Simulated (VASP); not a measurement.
# ZnSe in VASP: a series of runs

Runs on ZnSe. Level: PBE+D3(BJ). Tasks: single point.

All numbers are computed with VASP 6.6.1; they aren't measurements. Logs are shortened: lines on timing, memory, paths and dates and some standing lists are left out, and cuts for length are marked.

## (1) The cell of the first run

The cell holds a slab with vacuum, 2 atoms: a = 3.942 Å, b = 3.942 Å, c = 28.000 Å, α = 90.00°, β = 90.00°, γ = 120.00°.

## (2) Single point, PBE+D3(BJ)

The input, INCAR:

```
ALGO     = Normal         # electronic algorithm
DIPOL    = 0.5 0.5 0.500
EDIFF    = 1E-6           # SCF threshold, eV
ENCUT    = 400            # plane-wave cutoff, eV
GGA      = PE             # functional
GGA_COMPAT= False        
IDIPOL   = 3            
ISIF     = 2              # what is computed and relaxed
ISMEAR   = 0              # smearing method
IVDW     = 12             # dispersion correction
LASPH    = True           # aspherical terms in the spheres
LCHARG   = False          # write CHGCAR
LDIPOL   = True         
LREAL    = False          # projectors in reciprocal space
LWAVE    = False          # write WAVECAR
NBANDS   = 16             # bands
NELM     = 120            # most SCF steps
NELMDL   = -8           
PREC     = Accurate       # precision mode
SIGMA    = 0.02           # smearing width, eV
```

The input, KPOINTS:

```
k-points
0
Gamma
  9 9 1
```

The input, POSCAR:

```
ZnSe
1.0
    3.9420000000      0.0000000000      0.0000000000
   -1.9710000000      3.4138721417      0.0000000000
    0.0000000000      0.0000000000     28.0000000000
Zn Se
1 1
Direct
    0.3333333333      0.6666666667      0.5153035714
    0.6666666667      0.3333333333      0.4846964286
```

Potentials or basis: VASP PAW PBE potentials, release 64 (Zn, Se).

Launch:

```bash
$ cat potpaw_PBE.64/Zn/POTCAR potpaw_PBE.64/Se/POTCAR > POTCAR
$ mpirun -np 1 vasp_std > vasp.out
```

OUTCAR:

```text
EDIFF = 1E-6
   ENCUT = 400
   GGA = PE
   ISIF = 2
   ISMEAR = 0
   IVDW = 12
   LASPH = True
   LREAL = False
   NELM = 120
   NELMDL = -8
   PREC = Accurate
 IVDW          = 12

 ion  position               nearest neighbor table
   1  0.333  0.667  0.515-   2 2.43   2 2.43   2 2.43
   2  0.667  0.333  0.485-   1 2.43   1 2.43   1 2.43

  LATTYP: Found a hexagonal cell.
 ALAT       =     3.9420000000
 C/A-ratio  =     7.1029934044

  Lattice vectors:

 A1 = (   3.9420000000,   0.0000000000,   0.0000000000)
 A2 = (  -1.9710000000,   3.4138721417,   0.0000000000)
 A3 = (   0.0000000000,   0.0000000000,  28.0000000000)

Analysis of symmetry for initial positions (statically):
=====================================================================
 Subroutine PRICEL returns:
 Original cell was already a primitive cell.

 Routine SETGRP: Setting up the symmetry group for a
 hexagonal supercell.

 Subroutine GETGRP returns: Found  6 space group operations
 (whereof  6 operations were pure point group operations)
 out of a pool of 24 trial point group operations.

The static configuration has the point symmetry C_3v.

Analysis of symmetry for dynamics (positions and initial velocities):
=====================================================================
 Subroutine PRICEL returns:
 Original cell was already a primitive cell.

 Routine SETGRP: Setting up the symmetry group for a
 hexagonal supercell.

 Subroutine GETGRP returns: Found  6 space group operations
 (whereof  6 operations were pure point group operations)
 out of a pool of 24 trial point group operations.

The dynamic configuration has the point symmetry C_3v.

 Subroutine INISYM returns: Found  6 space group operations
 (whereof  6 operations are pure point group operations),
 and found     1 'primitive' translations

----------------------------------------------------------------------------------------

                                     Primitive cell

  volume of cell :     376.8096

  direct lattice vectors                    reciprocal lattice vectors
     3.942000000  0.000000000  0.000000000     0.253678336  0.146461256  0.000000000
    -1.971000000  3.413872142  0.000000000     0.000000000  0.292922511  0.000000000
     0.000000000  0.000000000 28.000000000     0.000000000  0.000000000  0.035714286

  length of vectors
     3.942000000  3.942000000 28.000000000     0.292922511  0.292922511  0.035714286

  position of ions in fractional coordinates (direct lattice)
     0.333333333  0.666666667  0.515303571
     0.666666667  0.333333333  0.484696429

  ion indices of the primitive-cell ions
   primitive index   ion index
                 1           1
                 2           2

----------------------------------------------------------------------------------------

 KPOINTS: k-points

Automatic generation of k-mesh.
 Grid dimensions read from file:
 generate k-points for:    9    9    1

 Generating k-lattice:

  Cartesian coordinates                     Fractional coordinates (reciprocal lattice)
     0.028186482  0.016273473  0.000000000     0.111111111 -0.000000000  0.000000000
     0.000000000  0.032546946  0.000000000     0.000000000  0.111111111  0.000000000
     0.000000000  0.000000000  0.035714286     0.000000000  0.000000000  1.000000000

  Length of vectors
     0.032546946  0.032546946  0.035714286

  Shift w.r.t. Gamma in fractional coordinates (k-lattice)
     0.000000000  0.000000000  0.000000000

 Subroutine IBZKPT returns following result:
 ===========================================

 Found     12 irreducible k-points:

 Following reciprocal coordinates:
            Coordinates               Weight
  0.000000  0.000000  0.000000      1.000000
  0.111111  0.000000  0.000000      6.000000
  0.222222  0.000000  0.000000      6.000000
  0.333333  0.000000  0.000000      6.000000
  0.444444  0.000000  0.000000      6.000000
  0.111111  0.111111  0.000000      6.000000
  0.222222  0.111111  0.000000     12.000000
  0.333333  0.111111  0.000000     12.000000
  0.444444  0.111111  0.000000      6.000000
  0.222222  0.222222  0.000000      6.000000
  0.333333  0.222222  0.000000     12.000000
  0.333333  0.333333  0.000000      2.000000
   k-points           NKPTS =     12   k-points in BZ     NKDIM =     12   number of bands    NBANDS=     16
   number of dos      NEDOS =    301   number of ions     NIONS =      2
   total plane-waves  NPLWV = 150528
   dimension x,y,z NGX =    28 NGY =   28 NGZ =  192
   dimension x,y,z NGXF=    56 NGYF=   56 NGZF=  384
   ions per type =               1   1
   NGX,Y,Z   is equivalent  to a cutoff of  11.81, 11.81, 11.40 a.u.
   NGXF,Y,Z  is equivalent  to a cutoff of  23.62, 23.62, 22.80 a.u.
 SYSTEM =  unknown system
   PREC   = accura    normal or accurate (medium, high low for compatibility)
   ISTART =      0    job   : 0-new  1-cont  2-samecut
   ICHARG =      2    charge: 1-file 2-atom 10-const
   ISPIN  =      1    spin polarized calculation?
   LNONCOLLINEAR =      F non collinear calculations
   LSORBIT =      F    spin-orbit coupling
   LASPH  =      T    aspherical Exc in radial PAW
   ENCUT  =  400.0 eV  29.40 Ry    5.42 a.u.   6.43  6.43 45.66*2*pi/ulx,y,z
   NELM   =    120;   NELMIN=  2; NELMDL= -8     # of ELM steps
   EDIFF  = 0.1E-05   stopping-criterion for ELM
   LREAL  =      F    real-space projection
   EDIFFG = 0.1E-04   stopping-criterion for IOM
   NSW    =      0    number of steps for IOM
   IBRION =     -1    ionic relax: 0-MD 1-quasi-New 2-CG
   NFREE  =      0    steps in history (QN), initial steepest desc. (CG)
   ISIF   =      2    stress and relaxation
   ISYM   =      2    0-nonsym 1-usesym 2-fastsym
   POTIM  = 0.5000    time-step for ionic-motion
   TEBEG  =    0.0;   TEEND  =   0.0 temperature during run
   PSTRESS=    0.0 pullay stress
   NELECT =      18.0000    total number of electrons
   NUPDOWN=      -1.0000    fix difference up-down
   EMIN   =  10.00;   EMAX   =-10.00  energy-range for DOS
   EFERMI =   0.00;   METHOD = LEGACY
   ISMEAR =     0;   SIGMA  =   0.02  broadening in eV -4-tet -1-fermi 0-gaus
   EFERMI_NEDOS =   21; number of points for ismear=-14 and -15
   IALGO  =     38    algorithm
   IMIX   =      4    mixing-type and parameters
     AMIX     =   0.40;   BMIX     =  1.00
     AMIX_MAG =   1.60;   BMIX_MAG =  1.00
  volume/ion in A,a.u.               =     188.40      1271.42
  Fermi-wavevector in a.u.,A,eV,Ry     =   0.594007  1.122511  4.800741  0.352845
  Thomas-Fermi vector in A             =   1.643424
   LORBIT       =      0    0 simple, 1 ext, 2 COOP (PROOUT), +10 PAW based schemes
   GGA     = PE    functional components
   LHFCALC =     F    Hartree Fock is set to
   AEXX    =    0.0000 exact exchange contribution
   IVDW    =    12    specifies the selected vdW correction
   LEPSILON=     F    determine dielectric tensor
   LRPA    =     F    only Hartree local field effects (RPA)
 non-spin polarized calculation
 Gauss-broadening in eV      SIGMA  =   0.02
  energy-cutoff  :      400.00
  volume of cell :      376.81
 maximum number of plane-waves:      6905
 NGX is ok and might be reduce to    28
   NGX = 13   NGY = 13   NGZ = 91

 dipolmoment           0.000000      0.000000      0.000006 electrons x Angstroem

 number of electron      18.0000009 magnetization

 dipolmoment           0.000000      0.000000     -0.130034 electrons x Angstroem

 Free energy of the ion-electron system (eV)
  ---------------------------------------------------
  ext. energy  EPLUGINS =         0.00000000
  ---------------------------------------------------
  free energy    TOTEN  =        -5.30249710 eV

  energy without entropy =       -5.30249710  energy(sigma->0) =       -5.30249710

 E-fermi :  -4.0225     XC(G=0):  -1.5908

 val. band max:       -4.1512656015   @ k =   0.0000   0.0000   0.0000
 cond. band min:      -2.4203219356   @ k =   0.0000   0.0000   0.0000
 fundamental gap:      1.7309436659
 Fermi energy:        -4.0225006494

 k-point     1 :       0.0000    0.0000    0.0000
  band No.  band energies     occupation
      1     -16.6613      2.00000
      2     -10.6449      2.00000
      3     -10.6449      2.00000
      4     -10.4783      2.00000
      5     -10.3728      2.00000
      6     -10.3728      2.00000
[... 8 lines left out ...]
     15       1.5240      0.00000
     16       2.1072      0.00000

 k-point     2 :       0.1111    0.0000    0.0000
  band No.  band energies     occupation
      1     -16.5960      2.00000
      2     -10.6425      2.00000
      3     -10.6318      2.00000
      4     -10.4661      2.00000
      5     -10.3773      2.00000
      6     -10.3694      2.00000
[... 8 lines left out ...]
     15       1.6681      0.00000
     16       2.0945      0.00000

 k-point     3 :       0.2222    0.0000    0.0000
  band No.  band energies     occupation
      1     -16.4222      2.00000
      2     -10.6234      2.00000
      3     -10.6013      2.00000
      4     -10.4377      2.00000
      5     -10.3800      2.00000
      6     -10.3562      2.00000
[... 8 lines left out ...]
     15       2.0033      0.00000
     16       2.4344      0.00000

 k-point     4 :       0.3333    0.0000    0.0000
  band No.  band energies     occupation
      1     -16.2074      2.00000
      2     -10.5846      2.00000
      3     -10.5734      2.00000
      4     -10.4112      2.00000
      5     -10.3357      2.00000
      6     -10.3310      2.00000
[... 8 lines left out ...]
     15       2.7032      0.00000
     16       3.0977      0.00000
[... 96 lines left out ...]
 k-point    10 :       0.2222    0.2222    0.0000
  band No.  band energies     occupation
      1     -16.1095      2.00000
      2     -10.5842      2.00000
      3     -10.5201      2.00000
      4     -10.4176      2.00000
      5     -10.3521      2.00000
      6     -10.2571      2.00000
[... 8 lines left out ...]
     15       2.8721      0.00000
     16       3.2285      0.00000

 k-point    11 :       0.3333    0.2222    0.0000
  band No.  band energies     occupation
      1     -15.9917      2.00000
      2     -10.5837      2.00000
      3     -10.4821      2.00000
      4     -10.4066      2.00000
      5     -10.3377      2.00000
      6     -10.1422      2.00000
[... 8 lines left out ...]
     15       3.5260      0.00000
     16       3.8173      0.00000

 k-point    12 :       0.3333    0.3333    0.0000
  band No.  band energies     occupation
      1     -15.9511      2.00000
      2     -10.5873      2.00000
      3     -10.4481      2.00000
      4     -10.4135      2.00000
      5     -10.3436      2.00000
      6     -10.0854      2.00000
[... 8 lines left out ...]
     15       3.9481      0.00000
     16       4.2942      0.00000

------------------------ aborting loop because EDIFF is reached ----------------------------------------

 vacuum level on the upper side and lower side of the slab       (xc-potential included)        -0.862         0.850

 Edisp (eV)   -0.28847

 E8    (eV) :    -0.1296

  FORCE on cell =-STRESS in cart. coord.  units (eV):
  Direction    XX          YY          ZZ          XY          YZ          ZX
  --------------------------------------------------------------------------------------
  -------------------------------------------------------------------------------------
  Total      -0.15899    -0.15899    -0.94929     0.00000     0.00000     0.00000
  in kB      -0.67603    -0.67603    -4.03635     0.00000     0.00000     0.00000
  external pressure =       -1.80 kB  Pullay stress =        0.00 kB

 VOLUME and BASIS-vectors are now :
 -----------------------------------------------------------------------------
  energy-cutoff  :      400.00
  volume of cell :      376.81
      direct lattice vectors                 reciprocal lattice vectors
     3.942000000  0.000000000  0.000000000     0.253678336  0.146461256  0.000000000
    -1.971000000  3.413872142  0.000000000     0.000000000  0.292922511  0.000000000
     0.000000000  0.000000000 28.000000000     0.000000000  0.000000000  0.035714286

 POSITION                                       TOTAL-FORCE (eV/Angst)
 -----------------------------------------------------------------------------------
     -0.00000      2.27591     14.42850         0.000000     -0.000000     -1.032506
      1.97100      1.13796     13.57150        -0.000000      0.000000      1.032506
 -----------------------------------------------------------------------------------
    total drift:                                0.000005     -0.000004     -0.000534

  FREE ENERGIE OF THE ION-ELECTRON SYSTEM (eV)
  ---------------------------------------------------
  free  energy   TOTEN  =        -5.5909679898 eV

  energy  without entropy=       -5.5909679898  energy(sigma->0) =       -5.59096799

 vacuum level on the upper side and lower side of the slab        -0.097         1.654
```

It took 2.4 min on 1 thread of Intel Xeon 8481C, shared host; peak memory 0.4 GiB.

Results:

```yaml
Free_energy: -5.5910 eV
Largest_force: 1.033 eV/Å
Band_gap_on_the_k_mesh: 1.73 eV
Dispersion_energy_per_atom: -0.144 eV
```

Forces in eV/Å, atoms in the order of the input:
```
Zn   0.000  0.000 -1.033
Se   0.000  0.000  1.033
```

## (3) Single point, PBE+D3(BJ)

This run uses another cell than the first one.

The input, INCAR:

```
SYSTEM = ZnSe
ALGO = Normal
DIPOL = 0.5 0.5 0.500
EDIFF = 1E-6
ENCUT = 400
GGA = PE
GGA_COMPAT = .FALSE.
IDIPOL = 3
ISIF = 2
ISMEAR = 0
IVDW = 12
LASPH = .TRUE.
LCHARG = .TRUE.
LDIPOL = .TRUE.
LELF = .TRUE.
LREAL = .FALSE.
LVACPOTAV = .TRUE.
LVHAR = .TRUE.
LWAVE = .FALSE.
NBANDS = 16
NELM = 120
NELMDL = -8
PREC = Accurate
SIGMA = 0.02
```

The input, KPOINTS:

```
k-points
0
G
  9 9 1
  0 0 0
```

The input, POSCAR:

```
ZnSe
1.0
    3.8110000000      0.0000000000      0.0000000000
   -1.9055000000      3.3004228138      0.0000000000
    0.0000000000      0.0000000000     28.0000000000
Zn Se
1 1
Direct
    0.3333333333      0.6666666667      0.5127500000
    0.6666666667      0.3333333333      0.4872500000
```

Potentials or basis: VASP PAW PBE potentials, release 64 (Zn, Se).

Launch:

```bash
$ cat potpaw_PBE.64/Zn/POTCAR potpaw_PBE.64/Se/POTCAR > POTCAR
$ mpirun -np 1 vasp_std > vasp.out
```

Wall time 94 s (1 thread of Intel Xeon 8481C, shared host); peak memory 0.37 GiB.

It converged, with:

```
Free energy                : -5.5881 eV
Largest force              : 0.157 eV/Å
Band gap on the k mesh     : 2.03 eV
Dispersion energy per atom : -0.157 eV
```

Forces in eV/Å, atoms in the order of the input:
```
Zn   0.000  0.000 -0.157
Se   0.000  0.000  0.157
```

Levels at points of the mesh, in eV from the valence-band top:
| k point | band 7 | band 8 | band 9 | band 10 | band 11 | band 12 |
| --- | --- | --- | --- | --- | --- | --- |
| (0.00, 0.00, 0.00) | -2.91 | 0.00 | 0.00 | 2.03 | 3.67 | 4.30 |

## (4) Single point, PBE+D3(BJ)

This run uses another cell than the first one.

INCAR is that of step 3.

KPOINTS is that of step 3.

The input, POSCAR:

```
ZnSe
1.0
    4.0730000000      0.0000000000      0.0000000000
   -2.0365000000      3.5273214696      0.0000000000
    0.0000000000      0.0000000000     28.0000000000
Zn Se
1 1
Direct
    0.3333333333      0.6666666667      0.5178571429
    0.6666666667      0.3333333333      0.4821428571
```

Launch:

```bash
$ cat potpaw_PBE.64/Zn/POTCAR potpaw_PBE.64/Se/POTCAR > POTCAR
$ mpirun -np 1 vasp_std > vasp.out
```

It took 1.9 min on 1 thread of Intel Xeon 8481C, shared host; peak memory 0.41 GiB.

It converged, with:

* Free energy: -5.3180 eV
* Largest force: 1.723 eV/Å
* Band gap on the k mesh: 1.43 eV
* Dispersion energy per atom: -0.133 eV

Forces on the atoms (eV/Å):
```
Zn   0.000  0.000 -1.723
Se   0.000  0.000  1.723
```

Levels at points of the mesh, in eV from the valence-band top:
```tsv
k point	band 6	band 7	band 8	band 9	band 10	band 11	band 12	band 13
(0.00, 0.00, 0.00)	-6.11	-2.67	0.00	0.00	1.43	3.32	4.16	4.74
```

## (5) Summary

```csv
cell,gap on the mesh (eV),largest force (eV/Å)
"a = 3.942, b = 3.942, c = 28.000 Å, angles 90.0, 90.0, 120.0°, 2 atoms, atomic positions A",1.73,1.03
"a = 3.811, b = 3.811, c = 28.000 Å, angles 90.0, 90.0, 120.0°, 2 atoms, atomic positions B",2.03,0.16
"a = 4.073, b = 4.073, c = 28.000 Å, angles 90.0, 90.0, 120.0°, 2 atoms, atomic positions C",1.43,1.72
```

Alike in all rows: task single point; level PBE+D3(BJ); potentials or basis VASP PAW PBE potentials, release 64 (Zn, Se); no spin polarisation; k mesh 9 × 9 × 1; cutoff (eV) 400; smearing gaussian 0.02 eV.

Absolute energies hang on the potentials; compare differences alone.
